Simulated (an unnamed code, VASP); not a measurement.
Two plane-wave programs on ZnGe3

```
CELL_PARAMETERS angstrom
3.24703 0.00000 0.00000
-1.62351 2.81201 0.00000
0.00000 0.00000 8.38189
ATOMIC_POSITIONS crystal
Zn 0.00000 0.00000 0.00000
Ge 0.33333 0.66667 0.25866
Ge 0.00000 0.00000 0.50000
Ge 0.33333 0.66667 0.74134
```

Alike in both runs: task relaxation of cell and atoms; functional PBE; k mesh 6 × 6 × 2; occupations gaussian, width 0.1 eV; no spin polarisation.

|  | VASP | unnamed code |
| --- | --- | --- |
| version | VASP 6.6.1 | unnamed code |
| potentials or method | VASP PAW PBE potentials, release 64 (Zn, Ge_d) | scalar-relativistic, plane waves, PAW |
| plane-wave cutoff (eV) | 600 | 420 |
| valence electrons in the cell | 54 | 54 |

The unnamed code gave:

| Item | Value |
| --- | --- |
| gap on the k mesh at the Fermi level, each at its own relaxed structure (eV) | none |
| relaxed volume (Å³/atom) | 19.11 |
| relaxed length of the cell vector where the two differ most in proportion (Å) | 8.300 |

Problem. Which values does VASP return?

Solution. gap on the k mesh at the Fermi level, each at its own relaxed structure (eV): none; relaxed volume (Å³/atom): 19.15; relaxed length of the cell vector where the two differ most in proportion (Å): 8.177.

A gap of «none» marks a metal or a gap that the smearing closes.

The k mesh is coarse, so the values compare programs but aren't converged.

Run times:

- unnamed code: 24 s of wall time on 1 thread of an Intel Xeon at 2.7 GHz, started by `dft run input.yaml --threads 1 --pin off --max-ram 2560MiB --backend cpu --events-out ev --progress --plain --runs-dir out`.

Each time is that of a single run on a shared host, so it is rough. The unnamed code's time covers its whole relaxation, of 6 steps. The unnamed code was a development build.
